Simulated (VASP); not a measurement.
# AlNi3 (Pm-3m) in VASP: further runs

AlNi3 is run at these levels: PBEsol+D4, PBE-based screened hybrid with 25 % exact exchange, r2SCANh; tasks: relaxation of cell and atoms, single point.

Everything below comes from runs of VASP 6.6.1. Logs are shortened: lines on timing, memory, paths and dates and some standing lists are left out, and cuts for length are marked.

**1. The cell of the first run**

Symmetry: Pm-3m, No. 221, cubic system. Conventional cell: a = 3.523 Å, b = 3.523 Å, c = 3.523 Å, α = 90.00°, β = 90.00°, γ = 90.00°. Within 3.3 Å of Ni (site symmetry 4/mmm) lie 8 Ni at 2.49 Å and 4 Al at 2.49 Å. Within 3.3 Å of Al (site symmetry m-3m) lie 12 Ni at 2.49 Å.

**2. Relaxation of cell and atoms, PBEsol+D4, collinear spin, ferromagnetic start**

INCAR reads:

```
PREC     = Accurate       # precision mode
ENCUT    = 600            # plane-wave cutoff, eV
EDIFF    = 1E-6           # SCF threshold, eV
ISMEAR   = -1             # smearing method
SIGMA    = 0.05           # smearing width, eV
LREAL    = F              # projectors in reciprocal space
LASPH    = T              # aspherical terms in the spheres
NELM     = 150            # most SCF steps
ALGO     = Normal         # electronic algorithm
ISIF     = 3              # what is computed and relaxed
LWAVE    = F              # write WAVECAR
LCHARG   = F              # write CHGCAR
ISPIN    = 2              # spin polarisation
MAGMOM   = 1 1 1 0        # initial moments
LORBIT   = 11             # projections on sites
LMAXMIX  = 4              # l up to which the mixer works
GGA      = PS             # functional
IVDW     = 13             # dispersion correction
IBRION   = 2              # ionic algorithm
NSW      = 60             # ionic steps
EDIFFG   = -0.01          # ionic threshold
```

KPOINTS reads:

```
regular mesh
0
Gamma
  8 8 8
```

POSCAR reads:

```
AlNi3
1.0
    3.5230547267      0.0000000000      0.0000000000
    0.0000000000      3.5230547267      0.0000000000
    0.0000000000      0.0000000000      3.5230547267
Ni Al
3 1
Direct
    0.5000000000      0.5000000000      0.0000000000
    0.5000000000      0.0000000000      0.5000000000
    0.0000000000      0.5000000000      0.5000000000
    0.0000000000      0.0000000000      0.0000000000
```

Potentials or basis: VASP PAW PBE potentials, release 64 (Ni, Al).

Command:

```
> cat potpaw_PBE.64/Ni/POTCAR potpaw_PBE.64/Al/POTCAR > POTCAR
> mpirun -np 1 vasp_std > vasp.out
```

OUTCAR:

```text
PREC = Accurate
   ENCUT = 600
   EDIFF = 1E-6
   ISMEAR = -1
   LREAL = F
   LASPH = T
   NELM = 150
   ISIF = 3
   ISPIN = 2
   LORBIT = 11
   GGA = PS
   IVDW = 13
   IBRION = 2
   NSW = 60
   EDIFFG = -0.01

 ion  position               nearest neighbor table
   1  0.500  0.500  0.000-   2 2.49   3 2.49   4 2.49   2 2.49   3 2.49   2 2.49   4 2.49   2 2.49
                             3 2.49   4 2.49   3 2.49   4 2.49
   2  0.500  0.000  0.500-   1 2.49   3 2.49   4 2.49   1 2.49   4 2.49   1 2.49   3 2.49   1 2.49
                             3 2.49   4 2.49   4 2.49   3 2.49
   3  0.000  0.500  0.500-   1 2.49   2 2.49   4 2.49   1 2.49   4 2.49   2 2.49   4 2.49   4 2.49
                             1 2.49   2 2.49   1 2.49   2 2.49
   4  0.000  0.000  0.000-   1 2.49   2 2.49   3 2.49   2 2.49   3 2.49   1 2.49   3 2.49   3 2.49
                             1 2.49   2 2.49   2 2.49   1 2.49

  LATTYP: Found a simple cubic cell.
 ALAT       =     3.5230547267

  Lattice vectors:

 A1 = (   3.5230547267,   0.0000000000,   0.0000000000)
 A2 = (   0.0000000000,   3.5230547267,   0.0000000000)
 A3 = (   0.0000000000,   0.0000000000,   3.5230547267)

Analysis of symmetry for initial positions (statically):
=====================================================================
 Subroutine PRICEL returns:
 Original cell was already a primitive cell.

 Routine SETGRP: Setting up the symmetry group for a
 simple cubic supercell.

 Subroutine GETGRP returns: Found 48 space group operations
 (whereof 48 operations were pure point group operations)
 out of a pool of 48 trial point group operations.

The static configuration has the point symmetry O_h .

Analysis of symmetry for dynamics (positions and initial velocities):
=====================================================================
 Subroutine PRICEL returns:
 Original cell was already a primitive cell.

 Routine SETGRP: Setting up the symmetry group for a
 simple cubic supercell.

 Subroutine GETGRP returns: Found 48 space group operations
 (whereof 48 operations were pure point group operations)
 out of a pool of 48 trial point group operations.

The dynamic configuration has the point symmetry O_h .

Analysis of structural, dynamic, and magnetic symmetry:
=====================================================================
 Subroutine PRICEL returns:
 Original cell was already a primitive cell.

 Routine SETGRP: Setting up the symmetry group for a
 simple cubic supercell.

 Subroutine GETGRP returns: Found 48 space group operations
 (whereof 48 operations were pure point group operations)
 out of a pool of 48 trial point group operations.

The overall configuration has the point symmetry O_h .

 Subroutine INISYM returns: Found 48 space group operations
 (whereof 48 operations are pure point group operations),
 and found     1 'primitive' translations

----------------------------------------------------------------------------------------

                                     Primitive cell

  volume of cell :      43.7279

  direct lattice vectors                    reciprocal lattice vectors
     3.523054727  0.000000000  0.000000000     0.283844583  0.000000000  0.000000000
     0.000000000  3.523054727  0.000000000     0.000000000  0.283844583  0.000000000
     0.000000000  0.000000000  3.523054727     0.000000000  0.000000000  0.283844583

  length of vectors
     3.523054727  3.523054727  3.523054727     0.283844583  0.283844583  0.283844583

  position of ions in fractional coordinates (direct lattice)
     0.500000000  0.500000000  0.000000000
     0.500000000  0.000000000  0.500000000
     0.000000000  0.500000000  0.500000000
     0.000000000  0.000000000  0.000000000

  ion indices of the primitive-cell ions
   primitive index   ion index
                 1           1
                 2           2
                 3           3
                 4           4

----------------------------------------------------------------------------------------

 KPOINTS: regular mesh

Automatic generation of k-mesh.
 Grid dimensions read from file:
 generate k-points for:    8    8    8

 Generating k-lattice:

  Cartesian coordinates                     Fractional coordinates (reciprocal lattice)
     0.035480573  0.000000000  0.000000000     0.125000000  0.000000000  0.000000000
     0.000000000  0.035480573  0.000000000     0.000000000  0.125000000  0.000000000
     0.000000000  0.000000000  0.035480573     0.000000000  0.000000000  0.125000000

  Length of vectors
     0.035480573  0.035480573  0.035480573

  Shift w.r.t. Gamma in fractional coordinates (k-lattice)
     0.000000000  0.000000000  0.000000000

 Subroutine IBZKPT returns following result:
 ===========================================

 Found     35 irreducible k-points:

 Following reciprocal coordinates:
            Coordinates               Weight
  0.000000  0.000000  0.000000      1.000000
[... 43 lines left out ...]
   EFERMI_NEDOS =   21; number of points for ismear=-14 and -15
   IALGO  =     38    algorithm
   IMIX   =      4    mixing-type and parameters
     AMIX     =   0.40;   BMIX     =  1.00
     AMIX_MAG =   1.60;   BMIX_MAG =  1.00
  volume/ion in A,a.u.               =      10.93        73.77
  Fermi-wavevector in a.u.,A,eV,Ry     =   1.490482  2.816603 30.225843  2.221537
  Thomas-Fermi vector in A             =   2.603258
   LORBIT       =     11    0 simple, 1 ext, 2 COOP (PROOUT), +10 PAW based schemes
   GGA     = PS    functional components
   LHFCALC =     F    Hartree Fock is set to
   AEXX    =    0.0000 exact exchange contribution
   IVDW    =    13    specifies the selected vdW correction
   LEPSILON=     F    determine dielectric tensor
   LRPA    =     F    only Hartree local field effects (RPA)
 conjugate gradient relaxation of ions
 spin polarized calculation
  energy-cutoff  :      600.00
  volume of cell :       43.73
 maximum number of plane-waves:      1492
   NGX = 15   NGY = 15   NGZ = 15

--------------------------------------- Ionic step        1  -------------------------------------------

 number of electron      32.9999981 magnetization       0.6235487

 Free energy of the ion-electron system (eV)
  ---------------------------------------------------
  ext. energy  EPLUGINS =         0.00000000
  ---------------------------------------------------
  free energy    TOTEN  =       -24.30282707 eV

  energy without entropy =      -24.27084271  energy(sigma->0) =      -24.28683489

 E-fermi :   9.7617     XC(G=0): -13.0032

 val. band max:        9.7554631445   @ k =   0.3750   0.2500   0.1250
 cond. band min:       9.7743400538   @ k =   0.2500   0.2500   0.0000
 fundamental gap:      0.0188769093
 Fermi energy:         9.7616536182

 spin component 1

 k-point     1 :       0.0000    0.0000    0.0000
  band No.  band energies     occupation
      1      -0.4097      1.00000
      2       5.2910      1.00000
      3       5.9786      1.00000
      4       5.9786      1.00000
      5       6.3561      1.00000
      6       6.3561      1.00000
[... 14 lines left out ...]
     21      16.4960      0.00000
     22      17.3696      0.00000
[... 1247 lines left out ...]
 POSITION                                       TOTAL-FORCE (eV/Angst)
 -----------------------------------------------------------------------------------
      1.73713      1.73713      0.00000        -0.000000      0.000000      0.000000
      1.73713     -0.00000      1.73713        -0.000000     -0.000000      0.000000
      0.00000      1.73713      1.73713         0.000000     -0.000000      0.000000
      0.00000      0.00000      0.00000        -0.000000      0.000000      0.000000
 -----------------------------------------------------------------------------------
    total drift:                                0.000000      0.000000      0.000000

  FREE ENERGIE OF THE ION-ELECTRON SYSTEM (eV)
  ---------------------------------------------------
  free  energy   TOTEN  =       -25.3755125142 eV

  energy  without entropy=      -25.3435317986  energy(sigma->0) =      -25.35952216

--------------------------------------- Ionic step        3  -------------------------------------------

 number of electron      32.9999977 magnetization       0.5979963

 Free energy of the ion-electron system (eV)
  ---------------------------------------------------
  ext. energy  EPLUGINS =         0.00000000
  ---------------------------------------------------
  free energy    TOTEN  =       -24.29431486 eV

  energy without entropy =      -24.26235485  energy(sigma->0) =      -24.27833485

 E-fermi :  10.0522     XC(G=0): -13.1180

 val. band max:       10.0502428468   @ k =   0.5000   0.0000   0.0000
 cond. band min:      10.0607493851   @ k =   0.5000   0.2500   0.2500
 fundamental gap:      0.0105065382
 Fermi energy:        10.0521814041

 spin component 1

 k-point     1 :       0.0000    0.0000    0.0000
  band No.  band energies     occupation
      1      -0.2639      1.00000
      2       5.4579      1.00000
      3       6.1628      1.00000
      4       6.1628      1.00000
      5       6.5530      1.00000
      6       6.5530      1.00000
[... 14 lines left out ...]
     21      16.9092      0.00000
     22      17.8705      0.00000
[... 1205 lines left out ...]
 POSITION                                       TOTAL-FORCE (eV/Angst)
 -----------------------------------------------------------------------------------
      1.74930      1.74930      0.00000        -0.000000      0.000000      0.000000
      1.74930     -0.00000      1.74930        -0.000000     -0.000000      0.000000
      0.00000      1.74930      1.74930         0.000000     -0.000000      0.000000
      0.00000      0.00000      0.00000        -0.000000      0.000000      0.000000
 -----------------------------------------------------------------------------------
    total drift:                                0.000000      0.000000      0.000000

  FREE ENERGIE OF THE ION-ELECTRON SYSTEM (eV)
  ---------------------------------------------------
  free  energy   TOTEN  =       -25.3881965665 eV

  energy  without entropy=      -25.3562365579  energy(sigma->0) =      -25.37221656

 reached required accuracy - stopping structural energy minimisation

 total charge

# of ion       s       p       d       tot
------------------------------------------
    1        0.520   0.569   8.408   9.497
    2        0.520   0.569   8.408   9.497
    3        0.520   0.569   8.408   9.497
    4        0.412   0.413   0.000   0.825
--------------------------------------------------
tot          1.973   2.120  25.224  29.317

 magnetization (x)

# of ion       s       p       d       tot
------------------------------------------
    1       -0.002  -0.007   0.219   0.210
    2       -0.002  -0.007   0.219   0.210
    3       -0.002  -0.007   0.219   0.210
    4       -0.000  -0.007   0.000  -0.007
--------------------------------------------------
tot         -0.007  -0.027   0.657   0.623
```

It took 82 s on 1 thread of Intel Xeon 6975P-C (Granite Rapids), shared host; peak memory 0.21 GiB.

Results:

```yaml
Free_energy: -25.3882 eV
Relaxed_volume: 10.71 Å³/atom
Relaxed_cell: a = 3.499 Å, b = 3.499 Å, c = 3.499 Å, α = 90.00°, β = 90.00°, γ = 90.00°
Space_group_after_relaxing_to_0.1_Å: Pm-3m (No. 221)
Energy_gained_by_relaxing: 3.0 meV/atom
Ionic_steps: 3
Pressure_after_relaxing: 0.0 GPa
Net_moment: 0.60 μB per cell
Site_moments: Ni +0.21; Al -0.01 μB
Valence_electrons_inside_the_program's_atomic_spheres: Ni 9.50; Al 0.82
Dispersion_energy_per_atom: -0.273 eV
```

The path:
| step | energy change (eV) | largest force (eV/Å) | pressure (GPa) | volume (Å³) |
| --- | --- | --- | --- | --- |
| 1 | 0.0000 | 0.0000 | -4.21 | 43.73 |
| 2 | 0.0007 | 0.0000 | 4.83 | 41.94 |
| 3 | -0.0120 | 0.0000 | 0.04 | 42.82 |

Final structure:
```
CELL_PARAMETERS angstrom
3.49859 0.00000 0.00000
0.00000 3.49859 0.00000
0.00000 0.00000 3.49859
ATOMIC_POSITIONS crystal
Ni 0.50000 0.50000 0.00000
Ni 0.50000 0.00000 0.50000
Ni 0.00000 0.50000 0.50000
Al 0.00000 0.00000 0.00000
```

Caveat: the PAW data sets were made with another functional, which shifts forces and pressure a little.

**3. Single point, PBE-based screened hybrid with 25 % exact exchange, collinear spin, ferromagnetic start**

POSCAR is that of step 2.

INCAR.step1 reads:

```
SYSTEM = AlNi3
ALGO = Normal ; EDIFF = 1E-5
ENCUT = 520 ; GGA = PE
ISIF = 2 ; ISMEAR = -1
ISPIN = 2 ; KPAR = 4
LASPH = .TRUE. ; LMAXMIX = 4
LORBIT = 11 ; LREAL = .FALSE.
LWAVE = .TRUE. ; MAGMOM = 1 1 1 0
NBANDS = 28 ; NELM = 150
PREC = Accurate ; SIGMA = 0.05
```

INCAR.step2 reads:

```
SYSTEM = AlNi3
AEXX = 0.25 ; ALGO = Normal
EDIFF = 1E-6 ; ENCUT = 520
GGA = PE ; HFSCREEN = 0.3
ISIF = 2 ; ISMEAR = -1
ISPIN = 2 ; ISTART = 1
KPAR = 4 ; LASPH = .TRUE.
LCHARG = .TRUE. ; LHFCALC = .TRUE.
LMAXMIX = 4 ; LORBIT = 11
LREAL = .FALSE. ; LVHAR = .TRUE.
LWAVE = .FALSE. ; MAGMOM = 1 1 1 0
NBANDS = 28 ; NELM = 150
PREC = Accurate ; PRECFOCK = Normal
SIGMA = 0.05
```

KPOINTS reads:

```
k-points
0
G
  4 4 4
  0 0 0
```

Potentials or basis: VASP PAW PBE potentials, release 64 (Ni, Al).

Command:

```
> cat potpaw_PBE.64/Ni/POTCAR potpaw_PBE.64/Al/POTCAR > POTCAR
> cp INCAR.step1 INCAR
> mpirun -np 4 vasp_std > vasp.out
> cp INCAR.step2 INCAR
> mpirun -np 4 vasp_std > vasp.out
```

It took 23 min on 4 MPI ranks of Oxide Virtual Turin-like, shared host; peak memory 0.28 GiB.

The run converged. Its results:

```yaml
Free_energy: -24.0985 eV
Pressure: 0.3 GPa
Net_moment: 0.00 μB per cell
Valence_electrons_inside_the_program's_atomic_spheres: Ni 9.53; Al 0.87
```

Levels at points of the mesh, in eV from the Fermi level:
Spin up:
```csv
k point,band 14,band 15,band 16,band 17,band 18,band 19
"(0.00, 0.00, 0.00)",0.23,0.23,0.23,1.31,1.31,1.31
"(0.50, 0.00, 0.00)",-1.46,-1.46,-1.05,0.21,6.54,6.54
"(0.50, 0.50, 0.00)",-1.52,-1.43,-1.01,-0.75,1.31,1.31
"(0.50, 0.50, 0.50)",-1.55,-1.55,-0.16,-0.16,-0.16,0.18
```
Spin down:
```tsv
k point	band 14	band 15	band 16	band 17	band 18	band 19
(0.00, 0.00, 0.00)	0.23	0.23	0.23	1.31	1.31	1.31
(0.50, 0.00, 0.00)	-1.46	-1.46	-1.05	0.22	6.54	6.54
(0.50, 0.50, 0.00)	-1.52	-1.43	-1.00	-0.75	1.31	1.31
(0.50, 0.50, 0.50)	-1.55	-1.55	-0.15	-0.15	-0.15	0.18
```

Caveat: the k points lie up to 0.45 Å⁻¹ apart; the moments typed at the start vanished in this run; the PAW data sets were made with another functional, which shifts forces and pressure a little.

**4. Single point, r2SCANh, collinear spin, ferromagnetic start**

POSCAR is that of step 3.

INCAR.step1 reads:

```
  ALGO = Normal
  EDIFF = 1E-5
  ENCUT = 520
  GGA = PE
  ISIF = 2
  ISMEAR = -1
  ISPIN = 2
  KPAR = 4
  LASPH = T
  LCHARG = F
  LMAXMIX = 4
  LORBIT = 11
  LREAL = F
  LWAVE = T
  MAGMOM = 1 1 1 0
  NBANDS = 28
  NELM = 150
  PREC = Accurate
  SIGMA = 0.05
```

INCAR.step2 reads:

```
  AEXX = 0.1
  ALGO = Normal
  EDIFF = 1E-6
  ENCUT = 520
  ISIF = 2
  ISMEAR = -1
  ISPIN = 2
  ISTART = 1
  KPAR = 4
  LASPH = T
  LCHARG = F
  LHFCALC = T
  LMAXMIX = 4
  LMIXTAU = T
  LORBIT = 11
  LREAL = F
  LWAVE = F
  MAGMOM = 1 1 1 0
  METAGGA = R2SCAN
  NBANDS = 28
  NELM = 150
  PREC = Accurate
  PRECFOCK = Normal
  SIGMA = 0.05
```

KPOINTS reads:

```
k-points
0
Gamma
  4 4 4
```

Command:

```
> cat potpaw_PBE.64/Ni/POTCAR potpaw_PBE.64/Al/POTCAR > POTCAR
> cp INCAR.step1 INCAR
> mpirun -np 4 vasp_std > vasp.out
> cp INCAR.step2 INCAR
> mpirun -np 4 vasp_std > vasp.out
```

It took 34 min on 4 MPI ranks of Oxide Virtual Turin-like, shared host; peak memory 0.19 GiB.

It converged, with:

```yaml
Free_energy: -44.2026 eV
Pressure: -2.5 GPa
Net_moment: 0.00 μB per cell
Valence_electrons_inside_the_program's_atomic_spheres: Ni 9.52; Al 0.85
```

Levels at points of the mesh, in eV from the Fermi level:
Spin up:
```
           k point  band 12  band 13  band 14  band 15  band 16  band 17  band 18  band 19  band 20  band 21
(0.00, 0.00, 0.00)    -0.99    -0.46     0.41     0.41     0.41     1.23     1.23     1.23     7.65     7.65
(0.50, 0.00, 0.00)    -1.60    -1.41    -1.41    -1.37    -0.89     0.39     6.51     6.51     6.57     6.57
(0.50, 0.50, 0.00)    -1.74    -1.74    -1.56    -1.31    -1.01    -0.78     1.40     1.40     9.36     9.36
(0.50, 0.50, 0.50)    -1.79    -1.79    -1.43    -1.43    -0.23    -0.17    -0.17    -0.17     4.38     5.14
```
Spin down:
| k point | band 13 | band 14 | band 15 | band 16 | band 17 | band 18 | band 19 | band 20 |
| --- | --- | --- | --- | --- | --- | --- | --- | --- |
| (0.00, 0.00, 0.00) | -0.46 | 0.41 | 0.41 | 0.41 | 1.23 | 1.23 | 1.23 | 7.65 |
| (0.50, 0.00, 0.00) | -1.41 | -1.41 | -1.36 | -0.89 | 0.39 | 6.51 | 6.51 | 6.57 |
| (0.50, 0.50, 0.00) | -1.73 | -1.56 | -1.31 | -1.01 | -0.78 | 1.40 | 1.40 | 9.36 |
| (0.50, 0.50, 0.50) | -1.79 | -1.43 | -1.43 | -0.23 | -0.16 | -0.16 | -0.16 | 4.38 |

Caveat: the k points lie up to 0.45 Å⁻¹ apart; the moments typed at the start vanished in this run; the PAW data sets were made with another functional, which shifts forces and pressure a little.

**5. The runs side by side**

| task | level | cell | k mesh | cutoff (eV) | grid for exact exchange (PRECFOCK) | share of exact exchange | screening parameter | gap on the mesh (eV) | pressure (GPa) | moment (μB) |
| --- | --- | --- | --- | --- | --- | --- | --- | --- | --- | --- |
| relaxation of cell and atoms | PBEsol+D4 | relaxed | 8 × 8 × 8 | 600 | - | - | - | none | 0.0 | 0.60 |
| single point | PBE-based screened hybrid with 25 % exact exchange | as given | 4 × 4 × 4 | 520 | Normal | 0.25 | 0.3 1/Å | none | 0.3 | 0.00 |
| single point | r2SCANh | as given | 4 × 4 × 4 | 520 | Normal | 0.1 | - | none | -2.5 | 0.00 |

Alike in all rows: potentials or basis VASP PAW PBE potentials, release 64 (Ni, Al); spin collinear, ferromagnetic start; smearing fermi-dirac 0.05 eV.

Caveats: some runs use coarse meshes; the PAW data sets were made with another functional, which shifts forces and pressure a little; the moments typed at the start vanished in this run (at least some runs).

Absolute energies hang on the potentials; compare differences alone.

The gap in the log of VASP goes by the Fermi energy; the results here count the filled bands.